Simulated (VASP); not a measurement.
# LaH (Fm-3m) in VASP: further runs, part 2 of 2

VASP 6.6.1. Earlier steps stand in the parts before.

## Step 3: Relaxation of cell and atoms, PBE

INCAR

```
PREC = Accurate
ENCUT = 600
EDIFF = 1E-6
ISMEAR = 0
SIGMA = 0.1
LREAL = F
LASPH = T
NELM = 60
ALGO = Fast
ISIF = 3
LWAVE = F
LCHARG = F
GGA = PE
IBRION = 2
NSW = 100
EDIFFG = -0.01
```

KPOINTS

```
regular mesh
0
Gamma
  14 14 14
```

POSCAR

```
LaH
1.0
    0.0000000000      2.6358098879      2.6358098879
    2.6358098879      0.0000000000      2.6358098879
    2.6358098879      2.6358098879      0.0000000000
La H
1 1
Direct
    0.0000000000      0.0000000000      0.0000000000
    0.5000000000      0.5000000000      0.5000000000
```

Potentials or basis: VASP PAW PBE potentials, release 64 (La, H).

Started as:

```sh
cat potpaw_PBE.64/La/POTCAR potpaw_PBE.64/H/POTCAR > POTCAR
mpirun -np 1 vasp_std > vasp.out
```

OUTCAR:

```text
PREC = Accurate
   ENCUT = 600
   EDIFF = 1E-6
   ISMEAR = 0
   LREAL = F
   LASPH = T
   NELM = 60
   ISIF = 3
   GGA = PE
   IBRION = 2
   NSW = 100
   EDIFFG = -0.01

 ion  position               nearest neighbor table
   1  0.000  0.000  0.000-
   2  0.500  0.500  0.500-

  LATTYP: Found a face centered cubic cell.
 ALAT       =     5.2716197758

  Lattice vectors:

 A1 = (   0.0000000000,   2.6358098879,   2.6358098879)
 A2 = (   2.6358098879,   0.0000000000,   2.6358098879)
 A3 = (   2.6358098879,   2.6358098879,   0.0000000000)

Analysis of symmetry for initial positions (statically):
=====================================================================
 Subroutine PRICEL returns:
 Original cell was already a primitive cell.

 Routine SETGRP: Setting up the symmetry group for a
 face centered cubic supercell.

 Subroutine GETGRP returns: Found 48 space group operations
 (whereof 48 operations were pure point group operations)
 out of a pool of 48 trial point group operations.

The static configuration has the point symmetry O_h .

Analysis of symmetry for dynamics (positions and initial velocities):
=====================================================================
 Subroutine PRICEL returns:
 Original cell was already a primitive cell.

 Routine SETGRP: Setting up the symmetry group for a
 face centered cubic supercell.

 Subroutine GETGRP returns: Found 48 space group operations
 (whereof 48 operations were pure point group operations)
 out of a pool of 48 trial point group operations.

The dynamic configuration has the point symmetry O_h .

 Subroutine INISYM returns: Found 48 space group operations
 (whereof 48 operations are pure point group operations),
 and found     1 'primitive' translations

----------------------------------------------------------------------------------------

                                     Primitive cell

  volume of cell :      36.6245

  direct lattice vectors                    reciprocal lattice vectors
     0.000000000  2.635809888  2.635809888    -0.189695016  0.189695016  0.189695016
     2.635809888  0.000000000  2.635809888     0.189695016 -0.189695016  0.189695016
     2.635809888  2.635809888  0.000000000     0.189695016  0.189695016 -0.189695016

  length of vectors
     3.727598091  3.727598091  3.727598091     0.328561406  0.328561406  0.328561406

  position of ions in fractional coordinates (direct lattice)
     0.000000000  0.000000000  0.000000000
     0.500000000  0.500000000  0.500000000

  ion indices of the primitive-cell ions
   primitive index   ion index
                 1           1
                 2           2

----------------------------------------------------------------------------------------

 KPOINTS: regular mesh

Automatic generation of k-mesh.
 Grid dimensions read from file:
 generate k-points for:   14   14   14

 Generating k-lattice:

  Cartesian coordinates                     Fractional coordinates (reciprocal lattice)
    -0.013549644  0.013549644  0.013549644     0.071428571  0.000000000  0.000000000
     0.013549644 -0.013549644  0.013549644     0.000000000  0.071428571  0.000000000
     0.013549644  0.013549644 -0.013549644     0.000000000  0.000000000  0.071428571
[... 49 lines left out ...]
   ISTART =      0    job   : 0-new  1-cont  2-samecut
   ICHARG =      2    charge: 1-file 2-atom 10-const
   ISPIN  =      1    spin polarized calculation?
   LNONCOLLINEAR =      F non collinear calculations
   LSORBIT =      F    spin-orbit coupling
   LASPH  =      T    aspherical Exc in radial PAW
   ENCUT  =  600.0 eV  44.10 Ry    6.64 a.u.   7.44  7.44  7.44*2*pi/ulx,y,z
   NELM   =     60;   NELMIN=  2; NELMDL= -5     # of ELM steps
   EDIFF  = 0.1E-05   stopping-criterion for ELM
   LREAL  =      F    real-space projection
   EDIFFG = -.1E-01   stopping-criterion for IOM
   NSW    =    100    number of steps for IOM
   IBRION =      2    ionic relax: 0-MD 1-quasi-New 2-CG
   NFREE  =      1    steps in history (QN), initial steepest desc. (CG)
   ISIF   =      3    stress and relaxation
   ISYM   =      2    0-nonsym 1-usesym 2-fastsym
   POTIM  = 0.5000    time-step for ionic-motion
   TEBEG  =    0.0;   TEEND  =   0.0 temperature during run
   PSTRESS=    0.0 pullay stress
   NELECT =      12.0000    total number of electrons
   NUPDOWN=      -1.0000    fix difference up-down
   EMIN   =  10.00;   EMAX   =-10.00  energy-range for DOS
   EFERMI =   0.00;   METHOD = LEGACY
   ISMEAR =     0;   SIGMA  =   0.10  broadening in eV -4-tet -1-fermi 0-gaus
   EFERMI_NEDOS =   21; number of points for ismear=-14 and -15
   IALGO  =     68    algorithm
   IMIX   =      4    mixing-type and parameters
     AMIX     =   0.40;   BMIX     =  1.00
     AMIX_MAG =   1.60;   BMIX_MAG =  1.00
  volume/ion in A,a.u.               =      18.31       123.58
  Fermi-wavevector in a.u.,A,eV,Ry     =   1.128612  2.132767 17.330612  1.273764
  Thomas-Fermi vector in A             =   2.265302
   LORBIT       =      0    0 simple, 1 ext, 2 COOP (PROOUT), +10 PAW based schemes
   GGA     = PE    functional components
   LHFCALC =     F    Hartree Fock is set to
   AEXX    =    0.0000 exact exchange contribution
   IVDW    =     0    specifies the selected vdW correction
   LEPSILON=     F    determine dielectric tensor
   LRPA    =     F    only Hartree local field effects (RPA)
 conjugate gradient relaxation of ions
 non-spin polarized calculation
 RMM-DIIS sequential band-by-band and
 Gauss-broadening in eV      SIGMA  =   0.10
  energy-cutoff  :      600.00
  volume of cell :       36.62
 maximum number of plane-waves:      1243
 NGX is ok and might be reduce to    30

--------------------------------------- Ionic step        1  -------------------------------------------

 number of electron      12.0000000 magnetization

 Free energy of the ion-electron system (eV)
  ---------------------------------------------------
  ext. energy  EPLUGINS =         0.00000000
  ---------------------------------------------------
  free energy    TOTEN  =        -9.13708855 eV

  energy without entropy =       -9.13263045  energy(sigma->0) =       -9.13485950

------------------------ aborting loop because EDIFF is reached ----------------------------------------

  FORCE on cell =-STRESS in cart. coord.  units (eV):
  Direction    XX          YY          ZZ          XY          YZ          ZX
  --------------------------------------------------------------------------------------
  -------------------------------------------------------------------------------------
  Total       -0.0410143     -0.0410143     -0.0410143      0.0000000      0.0000000     -0.0000000
  in kB       -1.7942098     -1.7942098     -1.7942098      0.0000000      0.0000000     -0.0000000
  external PRESSURE =      -1.7942098 kB  Pullay stress =       0.0000000 kB
[... 131 lines left out ...]
--------------------------------------- Ionic step        5  -------------------------------------------

 number of electron      12.0000000 magnetization

 Free energy of the ion-electron system (eV)
  ---------------------------------------------------
  ext. energy  EPLUGINS =         0.00000000
  ---------------------------------------------------
  free energy    TOTEN  =        -9.13722041 eV

  energy without entropy =       -9.13276967  energy(sigma->0) =       -9.13499504

 E-fermi :   8.6086     XC(G=0): -10.0487

 val. band max:        8.5685683550   @ k =   0.2143   0.0714   0.0000
 cond. band min:       8.6121130133   @ k =  -0.1429   0.1429   0.0000
 fundamental gap:      0.0435446582
 Fermi energy:         8.6085554223

 k-point     1 :       0.0000    0.0000    0.0000
  band No.  band energies     occupation
      1     -24.3513      2.00000
      2      -7.3046      2.00000
      3      -7.3046      2.00000
      4      -7.3046      2.00000
      5       2.4943      2.00000
      6       9.8384      0.00000
      7       9.8836      0.00000
      8       9.8836      0.00000
      9       9.8836      0.00000
     10      10.2649      0.00000
[... 287 lines left out ...]
 k-point    24 :       0.2857    0.1429    0.0000
  band No.  band energies     occupation
      1     -24.2226      2.00000
      2      -8.1385      2.00000
      3      -7.5084      2.00000
      4      -7.4930      2.00000
      5       3.7881      2.00000
      6       8.1561      2.00000
      7       8.9907      0.00000
      8      10.0617      0.00000
      9      10.2180      0.00000
     10      10.4365      0.00000

 [... further k-points ...]

------------------------ aborting loop because EDIFF is reached ----------------------------------------

  FORCE on cell =-STRESS in cart. coord.  units (eV):
  Direction    XX          YY          ZZ          XY          YZ          ZX
  --------------------------------------------------------------------------------------
  -------------------------------------------------------------------------------------
  Total       -0.0108083     -0.0108083     -0.0108083     -0.0000000     -0.0000000      0.0000000
  in kB       -0.4748271     -0.4748271     -0.4748271     -0.0000000     -0.0000000      0.0000000
  external PRESSURE =      -0.4748271 kB  Pullay stress =       0.0000000 kB
[... 17 lines left out ...]
  FREE ENERGIE OF THE ION-ELECTRON SYSTEM (eV)
  ---------------------------------------------------
  free  energy   TOTEN  =        -9.1372204063 eV

  energy  without entropy=       -9.1327696747  energy(sigma->0) =       -9.13499504

 reached required accuracy - stopping structural energy minimisation
```

Wall time 3.6 min (1 thread of Oxide Virtual Turin-like, shared host); peak memory 0.2 GiB.

Results:

* Free energy: -9.1372 eV
* Relaxed volume: 18.23 Å³/atom
* Relaxed cell: a = 3.722 Å, b = 3.722 Å, c = 3.722 Å, α = 60.00°, β = 60.00°, γ = 60.00°
* Space group after relaxing (to 0.1 Å): Fm-3m (No. 225)
* Energy gained by relaxing: 0.1 meV/atom
* Ionic steps: 5
* Pressure after relaxing: 0.0 GPa
* Band gap on the k mesh: zero (bands 6 and 7 overlap by 1.37 eV)

The path:
```csv
step,energy change (eV),largest force (eV/Å),pressure (GPa),volume (Å³)
1,0.0000,0.0000,-0.18,36.62
2,-0.0001,0.0000,-0.14,36.52
3,0.0002,0.0000,0.42,36.19
4,-0.0001,0.0000,0.10,36.44
5,-0.0001,0.0000,-0.05,36.47
```

Final structure:
```yaml
crystal:
  lattice:
    - [0.00000, 2.63209, 2.63209]
    - [2.63209, 0.00000, 2.63209]
    - [2.63209, 2.63209, 0.00000]
  atoms:
    - { symbol: La, position: [0.00000, 0.00000, 0.00000] }
    - { symbol: H, position: [0.50000, 0.50000, 0.50000] }
```

Caveat: spin-orbit coupling is left out, which moves the levels of the heavy elements.

## Step 4: Relaxation of cell and atoms, PBE

INCAR

```
SYSTEM = LaH
ALGO = Normal
EDIFF = 1E-6
EDIFFG = -0.001
ENCUT = 600
GGA = PE
IBRION = 2
ISIF = 3
ISMEAR = 0
LASPH = .True.
LCHARG = .False.
LREAL = .False.
LWAVE = .False.
NELM = 80
NSW = 80
PREC = Accurate
SIGMA = 0.1
```

KPOINTS

```
k-points
0
Gamma
  16 16 16
  0 0 0
```

POSCAR

```
LaH
1.0
    0.0000000000      2.6323522769      2.6323522769
    2.6323522769      0.0000000000      2.6323522769
    2.6323522769      2.6323522769      0.0000000000
La H
1 1
Direct
    0.0000000000      0.0000000000      0.0000000000
    0.5000000000      0.5000000000      0.5000000000
```

Started as:

```sh
cat potpaw_PBE.64/La/POTCAR potpaw_PBE.64/H/POTCAR > POTCAR
mpirun -np 1 vasp_std > vasp.out
```

Run time: 2 min. Hardware: 1 thread of Oxide Virtual Turin-like, shared host; peak memory 0.22 GiB.

The run converged. Its results:

```
Free energy                           : -9.1365 eV
Relaxed volume                        : 18.20 Å³/atom
Relaxed cell                          : a = 3.720 Å, b = 3.720 Å, c = 3.720 Å, α = 60.00°, β = 60.00°, γ = 60.00°
Space group after relaxing (to 0.1 Å) : Fm-3m (No. 225)
Energy gained by relaxing             : 0.0 meV/atom
Ionic steps                           : 3
Pressure after relaxing               : 0.0 GPa
Band gap on the k mesh                : zero (bands 6 and 7 overlap by 1.53 eV)
```

Final structure:
```
La H
1.0
     0.00000    2.63062    2.63062
     2.63062    0.00000    2.63062
     2.63062    2.63062    0.00000
La H
1 1
Direct
  0.00000 0.00000 0.00000
  0.50000 0.50000 0.50000
```

Levels at points of the mesh, in eV from the Fermi level:
```tsv
k point	band 2	band 3	band 4	band 5	band 6	band 7	band 8	band 9	band 10
(0.00, 0.00, 0.00)	-15.94	-15.94	-15.94	-6.15	1.20	1.25	1.25	1.25	1.63
(0.50, 0.00, 0.00)	-17.53	-16.12	-16.12	-3.26	-2.16	0.76	0.76	1.52	1.76
(0.50, 0.50, 0.00)	-17.33	-16.47	-16.47	-5.81	-1.70	1.78	1.78	1.81	1.84
```

Caveat: spin-orbit coupling is left out, which moves the levels of the heavy elements.

## Step 5: The runs side by side

| task | cell | k mesh | cutoff (eV) | smearing | gap on the mesh (eV) | pressure (GPa) | relaxed volume (Å³/atom) |
| --- | --- | --- | --- | --- | --- | --- | --- |
| single point | a = 3.723, b = 6.448, c = 6.448 Å, angles 109.5, 90.0, 90.0°, 8 atoms, atomic positions A | 6 × 4 × 4 | 520 | gaussian 0.2 eV | none | 0.0 | - |
| relaxation of cell and atoms | relaxed from a = 3.728 Å, angles 60.0°, 2 atoms, atomic positions B | 14 × 14 × 14 | 600 | gaussian 0.1 eV | none | 0.0 | 18.23 |
| relaxation of cell and atoms | relaxed from a = 3.723 Å, angles 60.0°, 2 atoms, atomic positions B | 16 × 16 × 16 | 600 | gaussian 0.1 eV | none | 0.0 | 18.20 |

Alike in all rows: level PBE; potentials or basis VASP PAW PBE potentials, release 64 (La, H); no spin polarisation.

Caveats: spin-orbit coupling is left out, which moves the levels of the heavy elements.

Total energies depend on the potentials used, so only differences within one code and one set of settings carry meaning.

The gap in the log of VASP goes by the Fermi energy; the results here count the filled bands.